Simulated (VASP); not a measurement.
SiHgRh: single point with PBE

SiHgRh:

```
Si Hg Rh
1.0
     3.28964    0.00000    0.00000
    -0.04042    4.49570    0.00000
    -1.48724   -1.47534    7.06124
Si Hg Rh
2 2 2
Direct
  0.85426 0.58932 0.80799
  0.64170 0.80343 0.36547
  0.19678 0.36781 0.47215
  0.47620 0.08027 0.02774
  0.79347 0.05325 0.68849
  0.03760 0.60593 0.13816
```

```yaml
Program: VASP 6.6.1
Task: single point
Functional: PBE
Potentials_or_basis: VASP PAW PBE potentials, release 64 (Si, Hg, Rh_pv)
Cutoff: 520 eV
k_mesh: 6 × 4 × 4
Occupations: gaussian, width 0.1 eV
Spin: no spin polarisation
Dipole_correction: no
Further_INCAR_settings: ALGO = Fast; EDIFF = 1e-06; NBANDS = 40
```

```json
{
 "Pressure": "0.9 GPa",
 "Largest force": "0.347 eV/Å",
 "Band gap on the k mesh": "zero (bands 31 and 32 overlap by 0.87 eV)"
}
```

Forces on the atoms (eV/Å):
```
Si   0.027  0.319 -0.134
Si   0.060  0.082 -0.074
Hg  -0.047 -0.028 -0.058
Hg  -0.016  0.066  0.050
Rh   0.096 -0.252  0.055
Rh  -0.120 -0.187  0.160
```

Stress tensor (GPa, compression positive):
```
 2.70  0.18 -0.69
 0.18  0.72 -0.51
-0.69 -0.51 -0.60
```

Levels at points of the mesh, in eV from the Fermi level:
| k point | band 27 | band 28 | band 29 | band 30 | band 31 | band 32 | band 33 | band 34 | band 35 | band 36 |
| --- | --- | --- | --- | --- | --- | --- | --- | --- | --- | --- |
| (0.00, 0.00, 0.00) | -1.75 | -1.60 | -1.49 | -1.26 | -1.01 | 1.46 | 2.39 | 3.18 | 3.32 | 3.75 |
| (0.50, 0.00, 0.00) | -2.32 | -1.63 | -1.40 | -0.61 | -0.29 | 1.08 | 1.51 | 2.09 | 2.39 | 3.21 |
| (0.00, 0.50, 0.00) | -2.02 | -1.88 | -1.77 | -1.74 | -1.36 | -0.63 | 2.52 | 4.01 | 4.80 | 5.07 |
| (0.50, 0.50, 0.00) | -2.04 | -1.70 | -1.31 | -1.11 | -0.76 | 0.22 | 0.70 | 1.03 | 1.56 | 1.81 |
| (0.00, 0.00, 0.50) | -1.67 | -1.54 | -1.36 | -1.27 | -0.36 | 0.53 | 1.53 | 1.84 | 2.18 | 3.86 |
| (0.50, 0.00, 0.50) | -2.32 | -1.75 | -1.20 | -0.57 | -0.27 | 1.08 | 1.80 | 2.03 | 2.42 | 3.09 |
| (0.00, 0.50, 0.50) | -1.96 | -1.91 | -1.80 | -1.76 | -1.48 | 0.77 | 1.02 | 3.62 | 4.07 | 5.10 |
| (0.50, 0.50, 0.50) | -2.03 | -1.59 | -1.27 | -1.06 | -0.73 | 0.16 | 0.58 | 1.26 | 1.43 | 1.82 |

Run time: 5.9 min on 1 thread of Intel Xeon 8259CL, on a shared host, peak memory 0.34 GiB.

Caveat: spin-orbit coupling is left out, which moves the levels of the heavy elements.
